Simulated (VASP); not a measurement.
Here is a VASP 6.6.1 calculation.

File INCAR:

```
SYSTEM = Sb
PREC     = Accurate       ! precision mode
ENCUT    = 520            ! plane-wave cutoff, eV
EDIFF    = 1E-6           ! SCF threshold, eV
ISMEAR   = -1             ! smearing method
SIGMA    = 0.1            ! smearing width, eV
LREAL    = .False.        ! projectors in reciprocal space
LASPH    = .True.         ! aspherical terms in the spheres
NELM     = 100            ! most SCF steps
ALGO     = Normal         ! electronic algorithm
ISIF     = 2              ! what is computed and relaxed
LWAVE    = .False.        ! write WAVECAR
LCHARG   = .False.        ! write CHGCAR
GGA      = RE             ! functional
NBANDS   = 18             ! bands
```

Contents of KPOINTS:

```
regular mesh
0
Gamma
  14 14 4
  0 0 0
```

Contents of POSCAR:

```
Sb
1.0
    3.2679448990      0.0000000000      0.0000000000
   -1.6339724495      2.8301233007      0.0000000000
    0.0000000000      0.0000000000     11.0950760067
Sb
4
Direct
    0.0000000000      0.0000000000      1.0000000000
    0.0000000000      0.0000000000      0.5000000000
    0.3333333333      0.6666666667      0.2500000000
    0.6666666667      0.3333333333      0.7500000000
```

Potentials or basis: VASP PAW PBE potentials, release 64 (Sb).

Command:

```sh
$ cat potpaw_PBE.64/Sb/POTCAR > POTCAR
$ mpirun -np 1 vasp_std > vasp.out
```

Question: Estimate the pressure.

Answer: 5.5 GPa.

Question: Predict the band gap on the k mesh.

Answer: Zero (bands 10 and 11 overlap by 7.44 eV).

Stress tensor (GPa, compression positive):
```
5.78 0.00 0.00
0.00 5.78 0.00
0.00 0.00 4.97
```

Caveat: the cell stands under pressure; the PAW data sets were made with another functional, which shifts forces and pressure a little; spin-orbit coupling is left out, which moves the levels of the heavy elements.

Timing: the revPBE single point behind this (4 atoms in its input) took 42 s (wall time) on one MPI rank of AMD EPYC 9R45 (Zen 5). The host was shared with other jobs.
